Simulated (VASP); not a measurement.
A run of VASP 6.6.1 is set up as follows.

Contents of POSCAR:

```
MoS2
1.0
    3.0883538154      0.0000000000      0.0000000000
   -1.5441769077      2.7573122269      0.0000000000
    0.0000000000      0.0000000000     30.5725179208
Mo S
1 2
Direct
    0.3343583087      0.6687166174      0.2943820337
    0.6661541790      0.3323083579      0.3456619631
    0.6661541790      0.3323083579      0.2431021043
```

Contents of INCAR.step1:

```
PREC = Accurate
ENCUT = 520
EDIFF = 1E-5
ISMEAR = 0
SIGMA = 0.01
LREAL = F
LASPH = T
NELM = 100
ALGO = Normal
ISIF = 2
LWAVE = T
LCHARG = F
LDIPOL = T
IDIPOL = 3
DIPOL = 0.5 0.5 0.294
GGA = PE
NBANDS = 20
```

INCAR.step2

```
PREC = Accurate
ENCUT = 520
EDIFF = 1E-6
ISMEAR = 0
SIGMA = 0.01
LREAL = F
LASPH = T
NELM = 100
ALGO = Normal
ISIF = 2
LWAVE = F
LCHARG = F
LDIPOL = T
IDIPOL = 3
DIPOL = 0.5 0.5 0.294
GGA = PE
LHFCALC = T
HFSCREEN = 0.2079
PRECFOCK = Normal
ISTART = 1
NBANDS = 20
```

Contents of KPOINTS:

```
Automatic mesh
0
Gamma
  6 6 1
```

Potentials or basis: VASP PAW PBE potentials, release 64 (Mo_sv, S).

Run with:

```console
$ cat potpaw_PBE.64/Mo_sv/POTCAR potpaw_PBE.64/S/POTCAR > POTCAR
$ cp INCAR.step1 INCAR
$ mpirun -np 1 vasp_std > vasp.out
$ cp INCAR.step2 INCAR
$ mpirun -np 1 vasp_std > vasp.out
```

Q: Estimate the largest force.

A: 0.353 eV/Å.

Q: Predict the band gap on the k mesh.

A: 2.33 eV.

Forces on the atoms (eV/Å):
```
Mo   0.000 -0.023  0.000
S    0.000  0.012 -0.353
S    0.000  0.012  0.353
```

Caveat: the cell differs from its parent crystal (uniaxial x strain -3.0%); the PAW data sets were made with another functional, which shifts forces and pressure a little.

The HSE06 single point behind this (3 atoms in its input) took 2.3 h on one MPI rank of virtual AMD Turin. The host was shared with other jobs, which can slow a run.
